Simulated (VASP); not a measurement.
# Ga3H (Fm-3m) in VASP: settings compared

Aim: see how the results for Ga3H move with the level of theory and the settings. Levels: PBE, LDA. Tasks: relaxation of cell and atoms, single point.

Program: VASP 6.6.1. These are calculated values, not measurements. Logs are shortened: lines on timing, memory, paths and dates and some standing lists are left out, and cuts for length are marked.

### 1 The cell of the first run

It takes space group Fm-3m (No. 225, cubic). The conventional cell has a = 6.278 Å, b = 6.278 Å, c = 6.278 Å, α = 90.00°, β = 90.00°, γ = 90.00°. Ga (site symmetry m-3m) has 8 Ga at 2.72 Å and 6 H at 3.14 Å within 3.6 Å. Within 3.6 Å of Ga (site symmetry -43m) lie 10 Ga at 2.72 to 3.14 Å and 4 H at 2.72 Å. Within 3.6 Å of H (site symmetry m-3m) lie 14 Ga at 2.72 to 3.14 Å.

The cell was generated, and may not be a known phase.

### 2 Relaxation of cell and atoms, PBE

File INCAR:

```
PREC     = Accurate       # precision mode
ENCUT    = 600            # plane-wave cutoff, eV
EDIFF    = 1E-6           # SCF threshold, eV
ISMEAR   = 0              # smearing method
SIGMA    = 0.1            # smearing width, eV
LREAL    = F              # projectors in reciprocal space
LASPH    = T              # aspherical terms in the spheres
NELM     = 100            # most SCF steps
ALGO     = Normal         # electronic algorithm
ISIF     = 3              # what is computed and relaxed
LWAVE    = F              # write WAVECAR
LCHARG   = F              # write CHGCAR
GGA      = PE             # functional
IBRION   = 2              # ionic algorithm
NSW      = 100            # ionic steps
EDIFFG   = -0.01          # ionic threshold
```

File KPOINTS:

```
Automatic mesh
0
Gamma
  12 12 12
```

File POSCAR:

```
Ga3H
1.0
    0.0000000000      3.1387845453      3.1387845453
    3.1387845453      0.0000000000      3.1387845453
    3.1387845453      3.1387845453      0.0000000000
Ga H
3 1
Direct
    0.0000000000      0.0000000000      0.0000000000
    0.2500000000      0.2500000000      0.2500000000
    0.7500000000      0.7500000000      0.7500000000
    0.5000000000      0.5000000000      0.5000000000
```

Potentials or basis: VASP PAW PBE potentials, release 64 (Ga_d, H).

On the command line:

```
$ cat potpaw_PBE.64/Ga_d/POTCAR potpaw_PBE.64/H/POTCAR > POTCAR
$ mpirun -np 1 vasp_std > vasp.out
```

OUTCAR:

```text
PREC = Accurate
   ENCUT = 600
   EDIFF = 1E-6
   ISMEAR = 0
   LREAL = F
   LASPH = T
   NELM = 100
   ISIF = 3
   GGA = PE
   IBRION = 2
   NSW = 100
   EDIFFG = -0.01

 ion  position               nearest neighbor table
   1  0.000  0.000  0.000-   3 2.72   3 2.72   3 2.72   2 2.72   3 2.72   2 2.72   2 2.72   2 2.72

   2  0.250  0.250  0.250-   1 2.72   1 2.72   1 2.72   1 2.72
   3  0.750  0.750  0.750-   1 2.72   1 2.72   1 2.72   1 2.72
   4  0.500  0.500  0.500-

  LATTYP: Found a face centered cubic cell.
 ALAT       =     6.2775690906

  Lattice vectors:

 A1 = (   0.0000000000,   3.1387845453,   3.1387845453)
 A2 = (   3.1387845453,   0.0000000000,   3.1387845453)
 A3 = (   3.1387845453,   3.1387845453,   0.0000000000)

Analysis of symmetry for initial positions (statically):
=====================================================================
 Subroutine PRICEL returns:
 Original cell was already a primitive cell.

 Routine SETGRP: Setting up the symmetry group for a
 face centered cubic supercell.

 Subroutine GETGRP returns: Found 48 space group operations
 (whereof 48 operations were pure point group operations)
 out of a pool of 48 trial point group operations.

The static configuration has the point symmetry O_h .

Analysis of symmetry for dynamics (positions and initial velocities):
=====================================================================
 Subroutine PRICEL returns:
 Original cell was already a primitive cell.

 Routine SETGRP: Setting up the symmetry group for a
 face centered cubic supercell.

 Subroutine GETGRP returns: Found 48 space group operations
 (whereof 48 operations were pure point group operations)
 out of a pool of 48 trial point group operations.

The dynamic configuration has the point symmetry O_h .

 Subroutine INISYM returns: Found 48 space group operations
 (whereof 48 operations are pure point group operations),
 and found     1 'primitive' translations

----------------------------------------------------------------------------------------

                                     Primitive cell

  volume of cell :      61.8464

  direct lattice vectors                    reciprocal lattice vectors
     0.000000000  3.138784545  3.138784545    -0.159297331  0.159297331  0.159297331
     3.138784545  0.000000000  3.138784545     0.159297331 -0.159297331  0.159297331
     3.138784545  3.138784545  0.000000000     0.159297331  0.159297331 -0.159297331

  length of vectors
     4.438911673  4.438911673  4.438911673     0.275911070  0.275911070  0.275911070

  position of ions in fractional coordinates (direct lattice)
     0.000000000  0.000000000  0.000000000
     0.250000000  0.250000000  0.250000000
     0.750000000  0.750000000  0.750000000
     0.500000000  0.500000000  0.500000000

  ion indices of the primitive-cell ions
   primitive index   ion index
                 1           1
                 2           2
                 3           3
                 4           4

----------------------------------------------------------------------------------------

 KPOINTS: Automatic mesh

Automatic generation of k-mesh.
 Grid dimensions read from file:
 generate k-points for:   12   12   12

 Generating k-lattice:

  Cartesian coordinates                     Fractional coordinates (reciprocal lattice)
    -0.013274778  0.013274778  0.013274778     0.083333333  0.000000000  0.000000000
     0.013274778 -0.013274778  0.013274778     0.000000000  0.083333333  0.000000000
     0.013274778  0.013274778 -0.013274778     0.000000000  0.000000000  0.083333333

  Length of vectors
     0.022992589  0.022992589  0.022992589

  Shift w.r.t. Gamma in fractional coordinates (k-lattice)
     0.000000000  0.000000000  0.000000000

 Subroutine IBZKPT returns following result:
 ===========================================

 Found     72 irreducible k-points:

 Following reciprocal coordinates:
            Coordinates               Weight
  0.000000  0.000000  0.000000      1.000000
  0.083333  0.000000  0.000000      8.000000
  0.166667  0.000000  0.000000      8.000000
  0.250000  0.000000  0.000000      8.000000
  0.333333  0.000000  0.000000      8.000000
  0.416667  0.000000  0.000000      8.000000
[... 16 lines left out ...]
  0.500000  0.166667  0.000000     24.000000
 -0.416667  0.166667  0.000000     24.000000
 [... further k-points ...]
   k-points           NKPTS =     72   k-points in BZ     NKDIM =     72   number of bands    NBANDS=     24
   number of dos      NEDOS =    301   number of ions     NIONS =      4
   total plane-waves  NPLWV =  46656
   dimension x,y,z NGX =    36 NGY =   36 NGZ =   36
   dimension x,y,z NGXF=    72 NGYF=   72 NGZF=   72
   ions per type =               3   1
   NGX,Y,Z   is equivalent  to a cutoff of  13.48, 13.48, 13.48 a.u.
   NGXF,Y,Z  is equivalent  to a cutoff of  26.97, 26.97, 26.97 a.u.
 SYSTEM =  unknown system
   PREC   = accura    normal or accurate (medium, high low for compatibility)
   ISTART =      0    job   : 0-new  1-cont  2-samecut
   ICHARG =      2    charge: 1-file 2-atom 10-const
   ISPIN  =      1    spin polarized calculation?
   LNONCOLLINEAR =      F non collinear calculations
   LSORBIT =      F    spin-orbit coupling
   LASPH  =      T    aspherical Exc in radial PAW
   ENCUT  =  600.0 eV  44.10 Ry    6.64 a.u.   8.87  8.87  8.87*2*pi/ulx,y,z
   NELM   =    100;   NELMIN=  2; NELMDL= -5     # of ELM steps
   EDIFF  = 0.1E-05   stopping-criterion for ELM
   LREAL  =      F    real-space projection
   EDIFFG = -.1E-01   stopping-criterion for IOM
   NSW    =    100    number of steps for IOM
   IBRION =      2    ionic relax: 0-MD 1-quasi-New 2-CG
   NFREE  =      1    steps in history (QN), initial steepest desc. (CG)
   ISIF   =      3    stress and relaxation
   ISYM   =      2    0-nonsym 1-usesym 2-fastsym
   POTIM  = 0.5000    time-step for ionic-motion
   TEBEG  =    0.0;   TEEND  =   0.0 temperature during run
   PSTRESS=    0.0 pullay stress
   NELECT =      40.0000    total number of electrons
   NUPDOWN=      -1.0000    fix difference up-down
   EMIN   =  10.00;   EMAX   =-10.00  energy-range for DOS
   EFERMI =   0.00;   METHOD = LEGACY
   ISMEAR =     0;   SIGMA  =   0.10  broadening in eV -4-tet -1-fermi 0-gaus
   EFERMI_NEDOS =   21; number of points for ismear=-14 and -15
   IALGO  =     38    algorithm
   IMIX   =      4    mixing-type and parameters
     AMIX     =   0.40;   BMIX     =  1.00
     AMIX_MAG =   1.60;   BMIX_MAG =  1.00
  volume/ion in A,a.u.               =      15.46       104.34
  Fermi-wavevector in a.u.,A,eV,Ry     =   1.415761  2.675401 27.271241  2.004380
  Thomas-Fermi vector in A             =   2.537166
   LORBIT       =      0    0 simple, 1 ext, 2 COOP (PROOUT), +10 PAW based schemes
   GGA     = PE    functional components
   LHFCALC =     F    Hartree Fock is set to
   AEXX    =    0.0000 exact exchange contribution
   IVDW    =     0    specifies the selected vdW correction
   LEPSILON=     F    determine dielectric tensor
   LRPA    =     F    only Hartree local field effects (RPA)
 conjugate gradient relaxation of ions
 non-spin polarized calculation
 Gauss-broadening in eV      SIGMA  =   0.10
  energy-cutoff  :      600.00
  volume of cell :       61.85
 maximum number of plane-waves:      2085
   NGX = 17   NGY = 17   NGZ = 17

--------------------------------------- Ionic step        1  -------------------------------------------

 number of electron      39.9999999 magnetization

 Free energy of the ion-electron system (eV)
  ---------------------------------------------------
  ext. energy  EPLUGINS =         0.00000000
  ---------------------------------------------------
  free energy    TOTEN  =       -10.65826044 eV

  energy without entropy =      -10.64945921  energy(sigma->0) =      -10.65385982

------------------------ aborting loop because EDIFF is reached ----------------------------------------

  FORCE on cell =-STRESS in cart. coord.  units (eV):
  Direction    XX          YY          ZZ          XY          YZ          ZX
  --------------------------------------------------------------------------------------
  -------------------------------------------------------------------------------------
  Total       -0.1292614     -0.1292614     -0.1292614      0.0000000      0.0000000     -0.0000000
  in kB       -3.3486116     -3.3486116     -3.3486116      0.0000000      0.0000000     -0.0000000
  external PRESSURE =      -3.3486116 kB  Pullay stress =       0.0000000 kB
[... 61 lines left out ...]
  energy  without entropy=      -10.6498979377  energy(sigma->0) =      -10.65426430

--------------------------------------- Ionic step        3  -------------------------------------------

 number of electron      39.9999990 magnetization

 Free energy of the ion-electron system (eV)
  ---------------------------------------------------
  ext. energy  EPLUGINS =         0.00000000
  ---------------------------------------------------
  free energy    TOTEN  =       -10.65865677 eV

  energy without entropy =      -10.64995468  energy(sigma->0) =      -10.65430573

 E-fermi :   4.7637     XC(G=0): -10.8396

 val. band max:        4.7569421548   @ k =   0.5000   0.3333   0.0833
 cond. band min:       4.7651160250   @ k =  -0.4167   0.4167   0.1667
 fundamental gap:      0.0081738702
 Fermi energy:         4.7636899458

 k-point     1 :       0.0000    0.0000    0.0000
  band No.  band energies     occupation
      1     -10.2471      2.00000
      2     -10.2471      2.00000
      3     -10.1963      2.00000
      4     -10.1963      2.00000
      5     -10.1963      2.00000
      6     -10.0720      2.00000
[... 637 lines left out ...]
     23       8.0383      0.00000
     24       9.7706      0.00000

 [... further k-points ...]
[... 5 lines left out ...]
  --------------------------------------------------------------------------------------
  -------------------------------------------------------------------------------------
  Total        0.0072193      0.0072193      0.0072193     -0.0000000     -0.0000000     -0.0000000
  in kB        0.1883017      0.1883017      0.1883017     -0.0000000     -0.0000000     -0.0000000
  external PRESSURE =       0.1883017 kB  Pullay stress =       0.0000000 kB
[... 19 lines left out ...]
  FREE ENERGIE OF THE ION-ELECTRON SYSTEM (eV)
  ---------------------------------------------------
  free  energy   TOTEN  =       -10.6586567674 eV

  energy  without entropy=      -10.6499546829  energy(sigma->0) =      -10.65430573

 reached required accuracy - stopping structural energy minimisation
```

Wall time 7.1 min (1 thread of Intel Xeon 8259CL, shared host); peak memory 0.28 GiB.

Results:

| Property | Result |
| --- | --- |
| Free energy | -10.6587 eV |
| Relaxed volume | 15.36 Å³/atom |
| Relaxed cell | a = 4.429 Å, b = 4.429 Å, c = 4.429 Å, α = 60.00°, β = 60.00°, γ = 60.00° |
| Space group after relaxing (to 0.1 Å) | Fm-3m (No. 225) |
| Energy gained by relaxing | 0.1 meV/atom |
| Ionic steps | 3 |
| Pressure after relaxing | 0.0 GPa |
| Band gap on the k mesh | zero (bands 20 and 21 overlap by 3.40 eV) |

The path:
```tsv
step	energy change (eV)	largest force (eV/Å)	pressure (GPa)	volume (Å³)
1	0.0000	0.0000	-0.33	61.85
2	-0.0004	0.0000	-0.11	61.56
3	-0.0004	0.0000	0.02	61.43
```

Final structure:
```
Ga H
1.0
     0.00000    3.13165    3.13165
     3.13165    0.00000    3.13165
     3.13165    3.13165    0.00000
Ga H
3 1
Direct
  0.00000 0.00000 0.00000
  0.25000 0.25000 0.25000
  0.75000 0.75000 0.75000
  0.50000 0.50000 0.50000
```

### 3 Single point, LDA

This run uses another cell than the first one, of 15.35 Å³/atom.

File INCAR:

```
PREC = Accurate
ENCUT = 500
EDIFF = 1E-6
ISMEAR = 0
SIGMA = 0.1
LREAL = F
LASPH = T
NELM = 120
ALGO = Normal
ISIF = 2
LWAVE = F
LCHARG = F
NBANDS = 28
GGA_COMPAT = F
```

File KPOINTS:

```
regular mesh
0
Gamma
  12 12 12
```

File POSCAR:

```
Ga3H
1.0
    0.0000000000      3.1315463565      3.1315463565
    3.1315463565      0.0000000000      3.1315463565
    3.1315463565      3.1315463565      0.0000000000
Ga H
3 1
Direct
    0.0000000000      0.0000000000      0.0000000000
    0.2500000000      0.2500000000      0.2500000000
    0.7500000000      0.7500000000      0.7500000000
    0.5000000000      0.5000000000      0.5000000000
```

Potentials or basis: VASP PAW LDA potentials, release 64 (Ga_d, H).

On the command line:

```
$ cat potpaw_LDA.64/Ga_d/POTCAR potpaw_LDA.64/H/POTCAR > POTCAR
$ mpirun -np 1 vasp_std > vasp.out
```

It took 71 s on 1 thread of Intel Xeon 8481C, shared host; peak memory 0.21 GiB.

The run converged. Its results:

- Free energy: -12.8878 eV
- Pressure: -5.2 GPa
- Band gap on the k mesh: zero (bands 20 and 21 overlap by 3.34 eV)

Levels at points of the mesh, in eV from the Fermi level:
```
           k point  band 18  band 19  band 20  band 21  band 22  band 23
(0.00, 0.00, 0.00)    -0.64     0.86     0.86     0.86     1.39     1.39
(0.50, 0.00, 0.00)    -1.35    -0.82    -0.52    -0.52     1.48     1.48
(0.50, 0.50, 0.00)    -3.74    -2.73    -2.73    -2.48     6.13     7.15
```

Caveat: the cell stands under tension.
